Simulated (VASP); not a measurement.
## Si18CN24 (a cell with a defect): single point with PBE

Si18CN24 (a cell with a defect):

```
Si N C
1.0
     7.66339    0.00000    0.00000
    -3.83169    6.63669    0.00000
     0.00000    0.00000    8.77842
Si N C
18 24 1
Direct
  0.23143 0.82662 0.24724
  0.40299 0.23245 0.08243
  0.81995 0.58985 0.08666
  0.17152 0.40598 0.24947
  0.59289 0.76968 0.25042
  0.76432 0.17375 0.08305
  0.23942 0.82708 0.57064
  0.40741 0.23627 0.41470
  0.82359 0.59506 0.41362
  0.17331 0.40566 0.58253
  0.59449 0.77081 0.58492
  0.76524 0.17451 0.41687
  0.22459 0.82035 0.92205
  0.41653 0.25120 0.74740
  0.84543 0.63241 0.75520
  0.17111 0.40650 0.91628
  0.58935 0.76896 0.91715
  0.76768 0.18245 0.74965
  0.33163 0.66692 0.24938
  0.66135 0.33091 0.08605
  0.96857 0.67117 0.24982
  0.29828 0.97208 0.08249
  0.66803 0.70107 0.08355
  0.32814 0.30156 0.24889
  0.02745 0.32795 0.08312
  0.69852 0.03033 0.25000
  0.33454 0.66816 0.58080
  0.66696 0.33600 0.41512
  0.97564 0.66290 0.57716
  0.30671 0.97534 0.41035
  0.67256 0.70498 0.41761
  0.33819 0.31119 0.57983
  0.02849 0.33013 0.41672
  0.69029 0.03179 0.58475
  0.33031 0.66797 0.91741
  0.67295 0.34566 0.75025
  0.96812 0.65688 0.92835
  0.26102 0.96236 0.74559
  0.64553 0.68355 0.75212
  0.32670 0.29996 0.91591
  0.03087 0.33254 0.74898
  0.69471 0.03127 0.91490
  0.03669 0.90604 0.68646
```

```yaml
Program: VASP 6.6.1
Task: single point
Functional: PBE
Potentials_or_basis: VASP PAW PBE potentials, release 64 (Si, N, C)
Cutoff: 520 eV
k_mesh: 2 × 2 × 2, shifted
Occupations: fermi-dirac, width 0.01 eV
Spin: no spin polarisation
Dipole_correction: no
Further_INCAR_settings: LREAL = Auto; ALGO = Normal; EDIFF = 1e-07; NBANDS = 125
```

The pressure is 1.3 GPa and the largest force is 0.212 eV/Å. The band gap on the k mesh is 2.10 eV.

Forces on the atoms (eV/Å):
```
Si  -0.145 -0.112  0.021
Si  -0.046  0.065  0.004
Si   0.000  0.000  0.016
Si  -0.003 -0.006 -0.006
Si   0.047 -0.055  0.011
Si   0.130  0.112  0.001
Si  -0.141 -0.114 -0.044
Si  -0.043  0.057 -0.023
Si   0.029  0.019  0.011
Si  -0.017  0.017  0.017
Si   0.057 -0.080  0.023
Si   0.137  0.114 -0.012
Si  -0.086 -0.120  0.046
Si  -0.070  0.061  0.008
Si  -0.050 -0.019  0.034
Si  -0.011  0.005 -0.006
Si   0.047 -0.068 -0.013
Si   0.159  0.083 -0.004
N   -0.023 -0.010  0.007
N    0.016  0.013  0.002
N    0.063  0.084  0.002
N    0.022 -0.115  0.010
N   -0.045  0.026  0.001
N    0.039 -0.025 -0.006
N   -0.080 -0.095  0.005
N   -0.020  0.097  0.008
N   -0.016 -0.018  0.002
N    0.039  0.021  0.021
N    0.143  0.141 -0.067
N    0.029 -0.075 -0.004
N   -0.045  0.030  0.007
N    0.012 -0.018  0.009
N   -0.093 -0.112 -0.005
N   -0.038  0.106  0.019
N   -0.046 -0.012  0.013
N    0.030 -0.034  0.061
N    0.100  0.110 -0.060
N    0.123 -0.054 -0.043
N   -0.080  0.052 -0.022
N    0.045 -0.024 -0.012
N   -0.083 -0.089 -0.005
N   -0.021  0.091 -0.003
C   -0.064 -0.047 -0.024
```

Stress tensor (GPa, compression positive):
```
 2.14 -0.61 -0.65
-0.61 -1.57 -0.55
-0.65 -0.55  3.35
```

Levels at points of the mesh, in eV from the valence-band top:
| k point | band 94 | band 95 | band 96 | band 97 | band 98 | band 99 | band 100 | band 101 | band 102 | band 103 |
| --- | --- | --- | --- | --- | --- | --- | --- | --- | --- | --- |
| (0.25, 0.25, 0.25) | -1.92 | -1.83 | -1.57 | -1.52 | -0.08 | 2.14 | 3.27 | 3.49 | 3.70 | 3.79 |

Run time: 26 min on 1 thread of AMD EPYC 7R13 Processor (Zen 3) (shared host), peak memory 0.76 GiB.
